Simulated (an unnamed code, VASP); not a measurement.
**One calculation of LuSc2N3, two programs**

The input INCAR:

```
SYSTEM = LuSc2N3
PREC = Accurate
ENCUT = 600
EDIFF = 1E-6
ISMEAR = 0
SIGMA = 0.1
LREAL = .FALSE.
LASPH = .TRUE.
NELM = 100
ALGO = Normal
ISIF = 3
LWAVE = .FALSE.
LCHARG = .FALSE.
GGA = PE
IBRION = 2
NSW = 90
EDIFFG = -0.04
```

Contents of KPOINTS:

```
regular mesh
0
G
  6 6 4
  0 0 0
```

Contents of POSCAR:

```
LuSc2N3
1.0
    5.5612848400      0.0000000000      0.0000000000
   -2.7806424200      4.8162139500      0.0000000000
    0.0000000000      0.0000000000      4.0722807600
Lu Sc N
1 2 3
Direct
    0.0000000000      0.0000000000      0.5000000000
    0.3333333300      0.6666666700      0.5000000000
    0.6666666700      0.3333333300      0.5000000000
    0.3333333300      0.6666666700      0.0000000000
    0.6666666700      0.3333333300      0.0000000000
    0.0000000000      0.0000000000      0.0000000000
```

Input for the unnamed code:

```yaml
crystal:
  lattice:
    - [5.56128484, 0.0, 0.0]
    - [-2.78064242, 4.81621395, 0.0]
    - [0.0, 0.0, 4.07228076]
  atoms:
    - { symbol: Lu, position: [0.0, 0.0, 0.5] }
    - { symbol: Sc, position: [0.33333333, 0.66666667, 0.5] }
    - { symbol: Sc, position: [0.66666667, 0.33333333, 0.5] }
    - { symbol: "N", position: [0.33333333, 0.66666667, 0.0] }
    - { symbol: "N", position: [0.66666667, 0.33333333, 0.0] }
    - { symbol: "N", position: [0.0, 0.0, 0.0] }
basis:
  ecutwfc: 420
kpoints:
  mp_grid: { grid: [6, 6, 4] }
hamiltonian:
  xc: pbe
scf:
  occupations: { method: gaussian, width: 0.1 }
  lower_state_search: "off"
output:
  forces: true
  stress: true
  eigenvalues: true
relax:
  adjacent_minimum: "off"
  f_tol: 0.04
  max_steps: 70
  cell: { stress_tol: 0.4 }
```

Alike in both runs: task relaxation of cell and atoms; functional PBE; k mesh 6 × 6 × 4; occupations gaussian, width 0.1 eV; no spin polarisation.

|  | VASP | unnamed code |
| --- | --- | --- |
| version | VASP 6.6.1 | unnamed code |
| potentials or method | VASP PAW PBE potentials, release 64 (Lu, Sc_sv, N) | scalar-relativistic, plane waves, PAW |
| plane-wave cutoff (eV) | 600 | 420 |
| valence electrons in the cell | 62 | 62 |

The unnamed code gave:

- gap on the k mesh at the Fermi level, each at its own relaxed structure (eV): none
- relaxed volume (Å³/atom): 29.03
- relaxed length of the cell vector where the two differ most in proportion (Å): 7.186

Problem. What did VASP give for the same quantities?

Solution. gap on the k mesh at the Fermi level, each at its own relaxed structure (eV): none; relaxed volume (Å³/atom): 26.42; relaxed length of the cell vector where the two differ most in proportion (Å): 6.844.

A gap of «none» marks a metal or a gap that the smearing closes. One of these differences is far larger than is usual between the two programs; its cause wasn't traced.

The k mesh is coarse, so the values compare programs but aren't converged. Spin-orbit coupling is off throughout. Noted on VASP's run: the volume moved by over 15 %.

Time and hardware:

|  | unnamed code | VASP |
| --- | --- | --- |
| wall time | 143 s | not given |
| run on | 1 thread | 1 core |
| processor | Arm Neoverse V1 | AMD EPYC 9R45 (Zen 5) |
| launch command | `dft run input.yaml --threads 1 --pin off --max-ram 2560MiB --backend cpu --events-out ev --progress --plain --runs-dir out` | `mpirun -np 1 vasp_std > vasp.out` |

Each time is that of a single run on a host shared with other jobs, which can slow it. The unnamed code's time covers its whole relaxation, of 13 steps. The unnamed code was a development build.
